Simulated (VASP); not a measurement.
# MgSe (I4/mmm) in VASP: notebook

The runs below take MgSe through single point, with PBE.

Everything below comes from runs of VASP 6.6.1. Logs are shortened: lines on timing, memory, paths and dates and some standing lists are left out, and cuts for length are marked.

## 1. The cell of the first run

It takes space group I4/mmm (No. 139, tetragonal). Conventional cell: a = 3.835 Å, b = 3.835 Å, c = 5.506 Å, α = 90.00°, β = 90.00°, γ = 90.00°. Mg (site symmetry 4/mmm) has 6 Se at 2.71 to 2.75 Å within 3.6 Å. Se (site symmetry 4/mmm) has 6 Mg at 2.71 to 2.75 Å within 3.6 Å.

## 2. Single point, PBE

The input, INCAR:

```
SYSTEM = MgSe
  PREC = Accurate
  ENCUT = 600
  EDIFF = 1E-6
  ISMEAR = -1
  SIGMA = 0.05
  LREAL = .FALSE.
  LASPH = .TRUE.
  NELM = 120
  ALGO = Normal
  ISIF = 2
  LWAVE = .FALSE.
  LCHARG = .TRUE.
  GGA = PE
  LELF = .TRUE.
  LVHAR = .TRUE.
  NBANDS = 11
  GGA_COMPAT = .FALSE.
```

The input, KPOINTS:

```
regular mesh
0
G
  6 6 6
  0 0 0
```

The input, POSCAR:

```
MgSe
1.0
    0.0000000000      2.7118725000      2.7529607838
    2.7118725000      0.0000000000      2.7529607838
    2.7118725000      2.7118725000      0.0000000000
Mg Se
1 1
Direct
    0.0000000000      0.0000000000      0.0000000000
    0.5000000000      0.5000000000      0.5000000000
```

Potentials or basis: VASP PAW PBE potentials, release 64 (Mg, Se).

On the command line:

```
$ cat potpaw_PBE.64/Mg/POTCAR potpaw_PBE.64/Se/POTCAR > POTCAR
$ mpirun -np 1 vasp_std > vasp.out
```

OUTCAR:

```text
SYSTEM = MgSe
   PREC = Accurate
   ENCUT = 600
   EDIFF = 1E-6
   ISMEAR = -1
   LREAL = .FALSE.
   LASPH = .TRUE.
   NELM = 120
   ISIF = 2
   GGA = PE

 ion  position               nearest neighbor table
   1  0.000  0.000  0.000-   2 2.71   2 2.71   2 2.71   2 2.71   2 2.75   2 2.75
   2  0.500  0.500  0.500-   1 2.71   1 2.71   1 2.71   1 2.71   1 2.75   1 2.75

  LATTYP: Found a body centered tetragonal cell.
 ALAT       =     3.8351668689
 C/A-ratio  =     1.4356406790

  Lattice vectors:

 A1 = (  -2.7118725000,   0.0000000000,   2.7529607838)
 A2 = (   2.7118725000,   0.0000000000,   2.7529607838)
 A3 = (   0.0000000000,   2.7118725000,  -2.7529607838)

Analysis of symmetry for initial positions (statically):
=====================================================================
 Subroutine PRICEL returns:
 Original cell was already a primitive cell.

 Routine SETGRP: Setting up the symmetry group for a
 body centered tetragonal supercell.

 Subroutine GETGRP returns: Found 16 space group operations
 (whereof 16 operations were pure point group operations)
 out of a pool of 16 trial point group operations.

The static configuration has the point symmetry D_4h.

Analysis of symmetry for dynamics (positions and initial velocities):
=====================================================================
 Subroutine PRICEL returns:
 Original cell was already a primitive cell.

 Routine SETGRP: Setting up the symmetry group for a
 body centered tetragonal supercell.

 Subroutine GETGRP returns: Found 16 space group operations
 (whereof 16 operations were pure point group operations)
 out of a pool of 16 trial point group operations.

The dynamic configuration has the point symmetry D_4h.

 Subroutine INISYM returns: Found 16 space group operations
 (whereof 16 operations are pure point group operations),
 and found     1 'primitive' translations

----------------------------------------------------------------------------------------

                                     Primitive cell

  volume of cell :      40.4919

  direct lattice vectors                    reciprocal lattice vectors
     0.000000000  2.711872500  2.752960784    -0.184374450  0.184374450  0.181622638
     2.711872500  0.000000000  2.752960784     0.184374450 -0.184374450  0.181622638
     2.711872500  2.711872500  0.000000000     0.184374450  0.184374450 -0.181622638

  length of vectors
     3.864329894  3.864329894  3.835166869     0.317765099  0.317765099  0.317765099

  position of ions in fractional coordinates (direct lattice)
     0.000000000  0.000000000  0.000000000
     0.500000000  0.500000000  0.500000000

  ion indices of the primitive-cell ions
   primitive index   ion index
                 1           1
                 2           2

----------------------------------------------------------------------------------------

 KPOINTS: regular mesh

Automatic generation of k-mesh.
 Grid dimensions read from file:
 generate k-points for:    6    6    6

 Generating k-lattice:

  Cartesian coordinates                     Fractional coordinates (reciprocal lattice)
    -0.030729075  0.030729075  0.030270440     0.166666667  0.000000000  0.000000000
     0.030729075 -0.030729075  0.030270440     0.000000000  0.166666667  0.000000000
     0.030729075  0.030729075 -0.030270440     0.000000000  0.000000000  0.166666667

  Length of vectors
     0.052960850  0.052960850  0.052960850

  Shift w.r.t. Gamma in fractional coordinates (k-lattice)
     0.000000000  0.000000000  0.000000000

 Subroutine IBZKPT returns following result:
 ===========================================

 Found     30 irreducible k-points:

 Following reciprocal coordinates:
            Coordinates               Weight
  0.000000  0.000000  0.000000      1.000000
  0.166667  0.000000  0.000000      8.000000
  0.333333  0.000000  0.000000      8.000000
  0.500000  0.000000  0.000000      4.000000
  0.166667  0.166667  0.000000      2.000000
  0.333333  0.166667  0.000000      8.000000
[... 16 lines left out ...]
  0.333333  0.000000  0.333333      4.000000
  0.500000  0.000000  0.333333     16.000000
 [... further k-points ...]
   k-points           NKPTS =     30   k-points in BZ     NKDIM =     30   number of bands    NBANDS=     11
   number of dos      NEDOS =    301   number of ions     NIONS =      2
   total plane-waves  NPLWV =  32768
   dimension x,y,z NGX =    32 NGY =   32 NGZ =   32
   dimension x,y,z NGXF=    64 NGYF=   64 NGZF=   64
   ions per type =               1   1
   NGX,Y,Z   is equivalent  to a cutoff of  13.77, 13.77, 13.87 a.u.
   NGXF,Y,Z  is equivalent  to a cutoff of  27.53, 27.53, 27.74 a.u.
 SYSTEM =  MgSe
   PREC   = accura    normal or accurate (medium, high low for compatibility)
   ISTART =      0    job   : 0-new  1-cont  2-samecut
   ICHARG =      2    charge: 1-file 2-atom 10-const
   ISPIN  =      1    spin polarized calculation?
   LNONCOLLINEAR =      F non collinear calculations
   LSORBIT =      F    spin-orbit coupling
   LASPH  =      T    aspherical Exc in radial PAW
   ENCUT  =  600.0 eV  44.10 Ry    6.64 a.u.   7.72  7.72  7.66*2*pi/ulx,y,z
   NELM   =    120;   NELMIN=  2; NELMDL= -5     # of ELM steps
   EDIFF  = 0.1E-05   stopping-criterion for ELM
   LREAL  =      F    real-space projection
   EDIFFG = 0.1E-04   stopping-criterion for IOM
   NSW    =      0    number of steps for IOM
   IBRION =     -1    ionic relax: 0-MD 1-quasi-New 2-CG
   NFREE  =      0    steps in history (QN), initial steepest desc. (CG)
   ISIF   =      2    stress and relaxation
   ISYM   =      2    0-nonsym 1-usesym 2-fastsym
   POTIM  = 0.5000    time-step for ionic-motion
   TEBEG  =    0.0;   TEEND  =   0.0 temperature during run
   PSTRESS=    0.0 pullay stress
   NELECT =       8.0000    total number of electrons
   NUPDOWN=      -1.0000    fix difference up-down
   EMIN   =  10.00;   EMAX   =-10.00  energy-range for DOS
   EFERMI =   0.00;   METHOD = LEGACY
   ISMEAR =    -1;   SIGMA  =   0.05  broadening in eV -4-tet -1-fermi 0-gaus
   EFERMI_NEDOS =   21; number of points for ismear=-14 and -15
   IALGO  =     38    algorithm
   IMIX   =      4    mixing-type and parameters
     AMIX     =   0.40;   BMIX     =  1.00
     AMIX_MAG =   1.60;   BMIX_MAG =  1.00
  volume/ion in A,a.u.               =      20.25       136.63
  Fermi-wavevector in a.u.,A,eV,Ry     =   0.953488  1.801831 12.369596  0.909140
  Thomas-Fermi vector in A             =   2.082148
   LORBIT       =      0    0 simple, 1 ext, 2 COOP (PROOUT), +10 PAW based schemes
   GGA     = PE    functional components
   LHFCALC =     F    Hartree Fock is set to
   AEXX    =    0.0000 exact exchange contribution
   IVDW    =     0    specifies the selected vdW correction
   LEPSILON=     F    determine dielectric tensor
   LRPA    =     F    only Hartree local field effects (RPA)
 non-spin polarized calculation
  energy-cutoff  :      600.00
  volume of cell :       40.49
 maximum number of plane-waves:      1379
   NGX = 15   NGY = 15   NGZ = 15

 number of electron       8.0000000 magnetization

 Free energy of the ion-electron system (eV)
  ---------------------------------------------------
  ext. energy  EPLUGINS =         0.00000000
  ---------------------------------------------------
  free energy    TOTEN  =        -7.47685105 eV

  energy without entropy =       -7.47685105  energy(sigma->0) =       -7.47685105

 E-fermi :   4.1379     XC(G=0):  -9.4882

 val. band max:        3.2801236542   @ k =   0.0000   0.0000   0.0000
 cond. band min:       5.0085485303   @ k =   0.5000   0.0000   0.5000
 fundamental gap:      1.7284248761
 Fermi energy:         4.1378712201

 k-point     1 :       0.0000    0.0000    0.0000
  band No.  band energies     occupation
      1      -9.7129      2.00000
      2       3.2067      2.00000
      3       3.2067      2.00000
      4       3.2801      2.00000
      5       5.8278      0.00000
      6      10.5468      0.00000
      7      10.6900      0.00000
      8      10.6900      0.00000
      9      13.0817      0.00000
     10      13.3140      0.00000
     11      14.1916      0.00000

 k-point     2 :       0.1667    0.0000    0.0000
  band No.  band energies     occupation
      1      -9.4811      2.00000
      2       1.4004      2.00000
      3       3.0527      2.00000
      4       3.0733      2.00000
      5       7.1257      0.00000
      6      10.3641      0.00000
      7      10.7380      0.00000
      8      10.8992      0.00000
      9      12.0810      0.00000
     10      12.1721      0.00000
     11      13.7456      0.00000

 k-point     3 :       0.3333    0.0000    0.0000
  band No.  band energies     occupation
      1      -8.9313      2.00000
      2      -0.7895      2.00000
      3       2.7602      2.00000
      4       2.7877      2.00000
      5       7.2422      0.00000
      6       9.6949      0.00000
      7       9.8615      0.00000
      8      11.8210      0.00000
      9      13.1725      0.00000
     10      14.0031      0.00000
     11      14.0403      0.00000

 k-point     4 :       0.5000    0.0000    0.0000
  band No.  band energies     occupation
      1      -8.5904      2.00000
      2      -1.7222      2.00000
      3       2.6238      2.00000
      4       2.6719      2.00000
      5       7.0539      0.00000
      6       9.2565      0.00000
      7       9.4045      0.00000
      8      11.8593      0.00000
      9      14.6743      0.00000
     10      17.0811      0.00000
     11      17.1620      0.00000
[... 239 lines left out ...]
 k-point    22 :      -0.3333    0.5000    0.1667
  band No.  band energies     occupation
      1      -8.2622      2.00000
      2      -0.6032      2.00000
      3       0.5764      2.00000
      4       0.8278      2.00000
      5       6.9001      0.00000
      6       9.0940      0.00000
      7      11.4307      0.00000
      8      12.7105      0.00000
      9      15.8885      0.00000
     10      17.0357      0.00000
     11      17.8041      0.00000

 k-point    23 :       0.3333    0.0000    0.3333
  band No.  band energies     occupation
      1      -8.6819      2.00000
      2      -0.3233      2.00000
      3       1.7121      2.00000
      4       1.8397      2.00000
      5       6.1377      0.00000
      6       7.6976      0.00000
      7      12.3679      0.00000
      8      13.7148      0.00000
      9      14.0347      0.00000
     10      14.8589      0.00000
     11      18.4982      0.00000

 k-point    24 :       0.5000    0.0000    0.3333
  band No.  band energies     occupation
      1      -8.3480      2.00000
      2      -0.7908      2.00000
      3       0.7776      2.00000
      4       1.6700      2.00000
      5       5.9941      0.00000
      6       8.3918      0.00000
      7      12.6087      0.00000
      8      12.8460      0.00000
      9      15.0999      0.00000
     10      17.7163      0.00000
     11      18.1310      0.00000

 [... further k-points ...]
[... 5 lines left out ...]
  --------------------------------------------------------------------------------------
  -------------------------------------------------------------------------------------
  Total        0.6154480      0.6154480      0.2620342      0.0000000      0.0000000      0.0000000
  in kB       24.3519312     24.3519312     10.3681180      0.0000000      0.0000000      0.0000000
  external PRESSURE =      19.6906601 kB  Pullay stress =       0.0000000 kB

 VOLUME and BASIS-vectors are now :
 -----------------------------------------------------------------------------
  energy-cutoff  :      600.00
  volume of cell :       40.49
      direct lattice vectors                 reciprocal lattice vectors
     0.000000000  2.711872500  2.752960784    -0.184374450  0.184374450  0.181622638
     2.711872500  0.000000000  2.752960784     0.184374450 -0.184374450  0.181622638
     2.711872500  2.711872500  0.000000000     0.184374450  0.184374450 -0.181622638

 POSITION                                       TOTAL-FORCE (eV/Angst)
 -----------------------------------------------------------------------------------
      0.00000      0.00000      0.00000        -0.000000      0.000000      0.000000
      2.71187      2.71187      2.75296         0.000000     -0.000000     -0.000000
 -----------------------------------------------------------------------------------
    total drift:                               -0.000000     -0.000000      0.000000

  FREE ENERGIE OF THE ION-ELECTRON SYSTEM (eV)
  ---------------------------------------------------
  free  energy   TOTEN  =        -7.4768510463 eV

  energy  without entropy=       -7.4768510452  energy(sigma->0) =       -7.47685105
```

It took 9.2 s on 1 thread of Intel Xeon Platinum 8375C at 2.90GHz (Ice Lake), shared host; peak memory 0.18 GiB.

What came out:

```yaml
Free_energy: -7.4769 eV
Pressure: 2.0 GPa
Band_gap_on_the_k_mesh: 1.73 eV, indirect (least direct gap 2.55 eV)
```

Stress tensor (GPa, compression positive):
```
2.44 0.00 0.00
0.00 2.44 0.00
0.00 0.00 1.04
```

A k mesh can miss the band edges.

## 3. Single point, PBE

The input, INCAR:

```
SYSTEM = MgSe
PREC = Accurate
ENCUT = 600
EDIFF = 1E-6
ISMEAR = -1
SIGMA = 0.05
LREAL = .FALSE.
LASPH = .TRUE.
NELM = 120
ALGO = Normal
ISIF = 2
LWAVE = .FALSE.
LCHARG = .FALSE.
GGA = PE
NBANDS = 11
GGA_COMPAT = .FALSE.
```

The input, KPOINTS:

```
Automatic mesh
0
G
  6 6 6
  0 0 0
```

The input, POSCAR:

```
MgSe
1.0
    0.0000000000      2.7391275000      2.6984480582
    2.7391275000      0.0000000000      2.6984480582
    2.7391275000      2.7391275000      0.0000000000
Mg Se
1 1
Direct
    0.0000000000      0.0000000000      0.0000000000
    0.5000000000      0.5000000000      0.5000000000
```

Potentials or basis: VASP PAW PBE potentials, release 64 (Mg, Se).

On the command line:

```
$ cat potpaw_PBE.64/Mg/POTCAR potpaw_PBE.64/Se/POTCAR > POTCAR
$ mpirun -np 1 vasp_std > vasp.out
```

Run time: 8.5 s. Hardware: 1 thread of Intel Xeon Platinum 8375C at 2.90GHz (Ice Lake), shared host; peak memory 0.18 GiB.

The run converged. Its results:

| Quantity | Value |
| --- | --- |
| Free energy | -7.4768 eV |
| Pressure | 2.0 GPa |
| Band gap on the k mesh | 1.73 eV, indirect (least direct gap 2.57 eV) |

Stress tensor (GPa, compression positive):
```
1.49 0.00 0.00
0.00 1.49 0.00
0.00 0.00 2.94
```

Levels at points of the mesh, in eV from the valence-band top:
| k point | band 2 | band 3 | band 4 | band 5 | band 6 | band 7 |
| --- | --- | --- | --- | --- | --- | --- |
| (0.00, 0.00, 0.00) | -0.08 | 0.00 | 0.00 | 2.57 | 7.34 | 7.34 |
| (0.50, 0.00, 0.00) | -4.98 | -0.63 | -0.59 | 3.80 | 5.99 | 6.15 |
| (0.50, 0.50, 0.00) | -4.29 | -1.86 | -1.86 | 1.73 | 3.90 | 11.82 |
| (0.50, 0.00, 0.50) | -4.30 | -1.86 | -1.72 | 1.80 | 3.95 | 11.67 |

## 4. Single point, PBE

The input, INCAR:

```
PREC = Accurate
ENCUT = 600
EDIFF = 1E-6
ISMEAR = -1
SIGMA = 0.05
LREAL = F
LASPH = T
NELM = 120
ALGO = Normal
ISIF = 2
LWAVE = F
LCHARG = F
GGA = PE
NBANDS = 11
GGA_COMPAT = F
```

The input, KPOINTS:

```
regular mesh
0
Gamma
  6 6 6
```

The input, POSCAR:

```
MgSe
1.0
    0.0000000000      2.7527550000      2.6717968827
    2.7527550000      0.0000000000      2.6717968827
    2.7527550000      2.7527550000      0.0000000000
Mg Se
1 1
Direct
    0.0000000000      0.0000000000      0.0000000000
    0.5000000000      0.5000000000      0.5000000000
```

On the command line:

```
$ cat potpaw_PBE.64/Mg/POTCAR potpaw_PBE.64/Se/POTCAR > POTCAR
$ mpirun -np 1 vasp_std > vasp.out
```

It took 8.6 s on 1 thread of Intel Xeon Platinum 8375C at 2.90GHz (Ice Lake), shared host; peak memory 0.17 GiB.

It converged, with:

* Free energy: -7.4713 eV
* Pressure: 2.1 GPa
* Band gap on the k mesh: 1.67 eV, indirect (least direct gap 2.55 eV)

Stress tensor (GPa, compression positive):
```
1.08 0.00 0.00
0.00 1.08 0.00
0.00 0.00 4.03
```

Levels at points of the mesh, in eV from the valence-band top:
| k point | band 2 | band 3 | band 4 | band 5 | band 6 | band 7 |
| --- | --- | --- | --- | --- | --- | --- |
| (0.00, 0.00, 0.00) | -0.16 | 0.00 | 0.00 | 2.55 | 7.27 | 7.27 |
| (0.50, 0.00, 0.00) | -5.01 | -0.68 | -0.59 | 3.76 | 5.89 | 6.22 |
| (0.50, 0.50, 0.00) | -4.30 | -1.93 | -1.93 | 1.67 | 3.84 | 11.89 |
| (0.50, 0.00, 0.50) | -4.33 | -1.93 | -1.66 | 1.80 | 3.95 | 11.59 |

A k mesh can miss the band edges. As with any semilocal functional, this PBE gap is likely too small.

## 5. The runs side by side

```csv
cell,gap on the mesh (eV),pressure (GPa)
"a = 3.864, b = 3.864, c = 3.835 Å, angles 60.2, 60.2, 59.5°, 2 atoms",1.73,2.0
"a = 3.845, b = 3.845, c = 3.874 Å, angles 59.8, 59.8, 60.5°, 2 atoms",1.73,2.0
"a = 3.836, b = 3.836, c = 3.893 Å, angles 59.5, 59.5, 61.0°, 2 atoms",1.67,2.1
```

Alike in all rows: task single point; level PBE; potentials or basis VASP PAW PBE potentials, release 64 (Mg, Se); no spin polarisation; k mesh 6 × 6 × 6; cutoff (eV) 600; smearing fermi-dirac 0.05 eV.

Absolute energies hang on the potentials; compare differences alone.
